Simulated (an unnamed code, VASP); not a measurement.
GaCu3As4 in VASP and in the unnamed code

The input INCAR:

```
SYSTEM = GaCu3As4
  PREC = Accurate
  ENCUT = 520
  EDIFF = 1E-6
  ISMEAR = 0
  SIGMA = 0.1
  LREAL = .FALSE.
  LASPH = .TRUE.
  NELM = 60
  ALGO = Normal
  ISIF = 2
  LWAVE = .FALSE.
  LCHARG = .FALSE.
  GGA = PE
  NBANDS = 43
```

The input KPOINTS:

```
regular mesh
0
G
  4 4 4
  0 0 0
```

File POSCAR:

```
GaCu3As4
1.0
    5.1765000000      0.0000000000      0.0000000000
    0.0000000000      5.1765000000      0.0000000000
    0.0000000000      0.0000000000      5.1765000000
Ga Cu As
1 3 4
Direct
    0.5000000000      0.5000000000      0.5000000000
    0.5000000000      0.0000000000      0.0000000000
    0.0000000000      0.5000000000      0.0000000000
    0.0000000000      0.0000000000      0.5000000000
    0.0000000000      0.5000000000      0.5000000000
    0.5000000000      0.0000000000      0.5000000000
    0.5000000000      0.5000000000      0.0000000000
    0.0000000000      0.0000000000      0.0000000000
```

Input for the unnamed code:

```yaml
crystal:
  lattice:
    - [5.1765, 0.0, 0.0]
    - [0.0, 5.1765, 0.0]
    - [0.0, 0.0, 5.1765]
  atoms:
    - { symbol: Ga, position: [0.5, 0.5, 0.5] }
    - { symbol: Cu, position: [0.5, 0.0, 0.0] }
    - { symbol: Cu, position: [0.0, 0.5, 0.0] }
    - { symbol: Cu, position: [0.0, 0.0, 0.5] }
    - { symbol: As, position: [0.0, 0.5, 0.5] }
    - { symbol: As, position: [0.5, 0.0, 0.5] }
    - { symbol: As, position: [0.5, 0.5, 0.0] }
    - { symbol: As, position: [0.0, 0.0, 0.0] }
basis:
  ecutwfc: 420
kpoints:
  mp_grid: { grid: [4, 4, 4] }
hamiltonian:
  xc: pbe
scf:
  occupations: { method: gaussian, width: 0.1 }
  lower_state_search: "off"
output:
  forces: true
  stress: true
  eigenvalues: true
```

Alike in both runs: task single point; functional PBE; k mesh 4 × 4 × 4; occupations gaussian, width 0.1 eV; no spin polarisation.

|  | VASP | unnamed code |
| --- | --- | --- |
| version | VASP 6.6.1 | unnamed code |
| potentials or method | VASP PAW PBE potentials, release 64 (Ga_d, Cu, As) | scalar-relativistic, plane waves, PAW |
| plane-wave cutoff (eV) | 520 | 420 |
| valence electrons in the cell | 66 | 130 |

```tsv
	VASP	unnamed code	unnamed code less VASP
gap on the k mesh at the Fermi level (eV)	none	none	-
pressure (GPa)	-1.4	-1.6	-0.16
```

A gap of «none» marks a metal or a gap that the smearing closes. VASP's potentials hold 66 valence electrons a cell and the unnamed code's 130, so a difference there can come from the potentials and not from the codes.

Time and hardware:

|  | VASP | unnamed code |
| --- | --- | --- |
| wall time | not given | 13 s |
| run on | 1 core | 1 thread |
| processor | Intel Xeon 6975P-C (Granite Rapids) | Arm Neoverse N1 |
| launch command | `mpirun -np 1 vasp_std > vasp.out` | `dft run input.yaml --threads 1 --pin off --max-ram 2048MiB --backend cpu --events-out ev --progress --plain --runs-dir out` |

Each time is that of a single run on a host shared with other jobs, which can slow it. A time includes anything else that the run computed. The unnamed code was a development build. These times show the scale of the cost.
